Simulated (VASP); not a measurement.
## Sn2PdSe5: single point with PBE

Crystal: Sn2PdSe5.

```xyz
8
Lattice="5.0401 0.0000 0.0000 0.0000 5.0401 0.0000 0.0000 0.0000 6.8954" Properties=species:S:1:pos:R:3 pbc="T T T"
Sn    2.5201    2.5201    0.0000
Sn    0.0000    0.0000    3.4477
Pd    2.5201    2.5201    3.4477
Se    2.5201    0.0000    1.8026
Se    0.0000    2.5201    1.8026
Se    2.5201    0.0000    5.0929
Se    0.0000    2.5201    5.0929
Se    0.0000    0.0000    0.0000
```

The cell was generated, and may not be a known phase.

| Property | Result |
| --- | --- |
| Program | VASP 6.6.1 |
| Task | single point |
| Functional | PBE |
| Potentials or basis | VASP PAW PBE potentials, release 64 (Sn_d, Pd, Se) |
| Cutoff | 500 eV |
| k mesh | 3 × 3 × 2 |
| Occupations | gaussian, width 0.15 eV |
| Spin | no spin polarisation |

```json
{
  "Pressure": "-0.4 GPa",
  "Largest force": "0.042 eV/Å",
  "Band gap on the k mesh": "zero (bands 34 and 35 overlap by 0.48 eV)"
}
```

Forces on the atoms (eV/Å):
```
Sn   0.000  0.000  0.000
Sn   0.000  0.000  0.000
Pd   0.000  0.000  0.000
Se   0.000  0.000  0.042
Se   0.000  0.000  0.042
Se   0.000  0.000 -0.042
Se   0.000  0.000 -0.042
Se   0.000  0.000  0.000
```

Stress tensor (GPa, compression positive):
```
-0.18  0.00  0.00
 0.00 -0.18  0.00
 0.00  0.00 -0.76
```

Levels at points of the mesh, in eV from the Fermi level:
| k point | band 32 | band 33 | band 34 | band 35 | band 36 | band 37 |
| --- | --- | --- | --- | --- | --- | --- |
| (0.00, 0.00, 0.00) | -1.64 | -1.56 | -0.92 | 0.12 | 0.19 | 0.19 |
| (0.00, 0.00, 0.50) | -0.78 | -0.78 | -0.44 | 0.07 | 0.28 | 0.28 |

It took 98 s on 1 thread of Intel(R) Xeon(R) Processor (Emerald Rapids), with other jobs on the host, peak memory 0.28 GiB.

Caveat: the k points lie up to 0.46 Å⁻¹ apart; spin-orbit coupling is left out, which moves the levels of the heavy elements.
